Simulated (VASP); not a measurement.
Write the native input for VASP 6.6.1 that does the following.

```yaml
Task: single point
Functional: r2SCAN
Potentials_or_basis: VASP PAW PBE potentials, release 64 (Ag)
Cutoff: 440 eV
k_mesh: 6 × 6 × 6
Occupations: gaussian, width 0.1 eV
Spin: no spin polarisation
Dipole_correction: no
Further_INCAR_settings: ALGO = Normal; EDIFF = 1e-06; NBANDS = 18
```

The system is Ag.

```xyz
2
Lattice="-2.4485 4.2410 0.0000 -4.8970 0.0000 0.0000 -2.4485 1.4137 5.2935" Properties=species:S:1:pos:R:3 pbc="T T T"
Ag    0.0000    0.0000    0.0000
Ag   -4.8970    2.8273    2.6467
```

One way to write it, as run:

POSCAR

```
Ag
1.0
   -2.4485209264      4.2409626479      0.0000000000
   -4.8970418528      0.0000000000      0.0000000000
   -2.4485209264      1.4136542160      5.2934548469
Ag
2
Direct
    0.0000000000      0.0000000000      0.0000000000
    0.5000000000      0.5000000000      0.5000000000
```

INCAR.step1

```
SYSTEM = Ag
PREC = Accurate ; ENCUT = 440
ISMEAR = 0 ; SIGMA = 0.1
LREAL = .FALSE. ; LASPH = .TRUE.
NELM = 120 ; NBANDS = 18
GGA = PE ; ALGO = Normal
EDIFF = 1E-5 ; LWAVE = .TRUE.
LCHARG = .FALSE. ; GGA_COMPAT = .FALSE.
```

INCAR.step2

```
SYSTEM = Ag
PREC = Accurate ; ENCUT = 440
EDIFF = 1E-6 ; ISMEAR = 0
SIGMA = 0.1 ; LREAL = .FALSE.
LASPH = .TRUE. ; NELM = 120
ALGO = Normal ; ISIF = 2
LWAVE = .FALSE. ; LCHARG = .TRUE.
METAGGA = R2SCAN ; LMIXTAU = .TRUE.
LELF = .TRUE. ; LVHAR = .TRUE.
NBANDS = 18 ; ISTART = 1
GGA_COMPAT = .FALSE.
```

KPOINTS

```
regular mesh
0
G
  6 6 6
  0 0 0
```

Potentials or basis: VASP PAW PBE potentials, release 64 (Ag).

Run with:

```console
$ cat potpaw_PBE.64/Ag/POTCAR > POTCAR
$ cp INCAR.step1 INCAR
$ mpirun -np 1 vasp_std > vasp.out
$ cp INCAR.step2 INCAR
$ mpirun -np 1 vasp_std > vasp.out
```

It gave:

```
Pressure               : -4.6 GPa
Band gap on the k mesh : zero (bands 11 and 12 overlap by 1.44 eV)
```

Caveat: the PAW data sets were made with another functional, which shifts forces and pressure a little.

Run time: 2.6 min on 1 thread of Intel Xeon 8481C, on a shared host, peak memory 0.24 GiB.
